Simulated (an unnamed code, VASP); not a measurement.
## Ba2LuRuN6: VASP beside the unnamed code

```
CELL_PARAMETERS angstrom
0.00000 4.18147 4.18147
4.18147 0.00000 4.18147
4.18147 4.18147 0.00000
ATOMIC_POSITIONS crystal
Lu 0.00000 0.00000 0.00000
N 0.73366 0.26634 0.26634
N 0.26634 0.73366 0.26634
N 0.26634 0.73366 0.73366
N 0.73366 0.26634 0.73366
N 0.26634 0.26634 0.73366
N 0.73366 0.73366 0.26634
Ru 0.50000 0.50000 0.50000
Ba 0.25000 0.25000 0.25000
Ba 0.75000 0.75000 0.75000
```

Alike in both runs: functional PBE; k mesh 7 × 7 × 7; no spin polarisation.

The unnamed code relaxed the structure, and its values are those at the end. VASP's run is a single point on that final structure, the one shown.

|  | VASP | unnamed code |
| --- | --- | --- |
| version | VASP 6.6.1 | unnamed code |
| potentials or method | VASP PAW PBE potentials, release 64 (Lu, N, Ru_pv, Ba_sv) | PAW plane waves |
| plane-wave cutoff (eV) | 600 | 420 |
| occupations | fermi-dirac, width 0.1 eV | fermi-dirac |
| valence electrons in the cell | 89 | 91 |

|  | VASP | unnamed code | unnamed code less VASP |
| --- | --- | --- | --- |
| pressure (GPa) | 4.6 | 3.3 | -1.37 |
| rms of the force components (eV/Å) | 0.031 | 0.001 | -0.0303 |

VASP's potentials hold 89 valence electrons a cell and the unnamed code's 91, so a difference there can come from the potentials and not from the codes. The unnamed code's warnings: stress scf threshold loose.

Spin-orbit coupling is off throughout.

How long it took:

|  | VASP | unnamed code |
| --- | --- | --- |
| wall time | not given | 68 s |
| run on | 1 core | 2 threads |
| processor | Intel Xeon Platinum 8259CL (Skylake/Cascade Lake) | Arm Neoverse V1 |
| launch command | `mpirun -np 1 vasp_std > vasp.out` | `dft run input.yaml --threads 2 --pin off --max-ram 2560MiB --backend cpu --events-out ev --progress --plain --runs-dir out` |

Each time is that of a single run on a shared host, so it is rough. The unnamed code's time covers its whole relaxation, of 4 steps. The unnamed code was a development build.
